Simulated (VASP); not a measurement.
HC24 (a cell with a defect): single point with HSE06

The system is HC24 (a cell with a defect).

```xyz
25
Lattice="0.0000 3.5538 3.5538 3.5538 0.0000 3.5538 5.3307 5.3307 0.0000" Properties=species:S:1:pos:R:3 pbc="T T T"
C     3.5593    0.0207    3.5654
C     7.0721    3.6286    3.5169
C     3.5619    3.5636    3.5654
C     0.9052    0.9165    0.9057
C     4.4280    4.5056    0.8900
C     4.4685    4.4527    4.4541
C     5.3242    1.8013    3.5655
C     1.7813    1.7987    3.5653
C     5.3891    5.3111    3.5169
C     2.6602    2.7076    0.9003
C     2.6773    2.6983    4.4594
C     6.2662    6.2210    4.4437
C     1.7802    0.0195    1.7970
C     5.3288    3.5679    5.3390
C     5.1262    6.9195    5.1255
C     2.6817    0.9205    2.6635
C     2.6793    4.4720    2.6824
C     6.2950    4.5342    2.7042
C     3.5537    1.7929    5.3390
C     3.5262    1.7652    1.8092
C     7.1219    5.3613    5.3443
C     0.8982    2.6909    2.6903
C     4.4204    2.6595    2.7145
C     4.4560    6.2491    2.6779
H     4.5144    6.3072    4.4888
```

```
Program                            : VASP 6.6.1
Task                               : single point
Functional                         : HSE06
Potentials or basis                : VASP PAW PBE potentials, release 64 (C, H)
Cutoff                             : 520 eV
k mesh                             : 1 × 1 × 1, shifted
Occupations                        : fermi-dirac, width 0.05 eV
Spin                               : no spin polarisation
Dipole correction                  : no
Grid for exact exchange (PRECFOCK) : Fast
Charge                             : -1
Further INCAR settings             : ALGO = Normal; EDIFF = 1e-06; NBANDS = 66; ISYM = 0; NELECT = 98.0
Share of exact exchange            : 0.25
Screening parameter                : 0.2079 1/Å
```

```
Largest force : 1.068 eV/Å
```

Forces on the atoms (eV/Å):
```
C    0.012  0.076 -0.008
C    0.115  0.186  0.058
C    0.003  0.065  0.037
C   -0.042 -0.053  0.042
C   -0.015 -0.108  0.004
C   -0.092  0.002  0.010
C    0.088 -0.010  0.035
C    0.097 -0.011 -0.006
C    0.196  0.121  0.057
C   -0.019 -0.086  0.010
C   -0.055 -0.042  0.043
C   -0.113 -0.012  0.005
C    0.093  0.087  0.040
C    0.062  0.047  0.010
C   -0.564 -0.578 -0.698
C   -0.058 -0.034 -0.030
C   -0.037 -0.013  0.007
C   -0.024 -0.019  0.102
C    0.049  0.052 -0.033
C    0.026  0.022  0.071
C    0.057  0.051 -0.064
C   -0.072 -0.049  0.003
C   -0.042 -0.031 -0.054
C   -0.026 -0.030 -0.037
H    0.363  0.367  0.396
```

Levels at points of the mesh, in eV from the Fermi level:
```
           k point  band 45  band 46  band 47  band 48  band 49  band 50  band 51  band 52  band 53  band 54
(0.25, 0.25, 0.25)    -6.45    -5.10    -5.01    -4.49    -1.29     2.51     3.75     3.82     4.08     4.25
```

Run time: 3.1 min on 1 thread of Intel Xeon 8481C, on a shared host, peak memory 0.39 GiB.

Caveat: the k points lie up to 1.53 Å⁻¹ apart, too coarse for converged energies, forces and pressures; the cell carries a net charge on a neutralising background, which shifts energy and pressure; the cell is charged against a uniform background, so pressure and absolute levels hang on convention; the PAW data sets were made with another functional, which shifts forces and pressure a little.
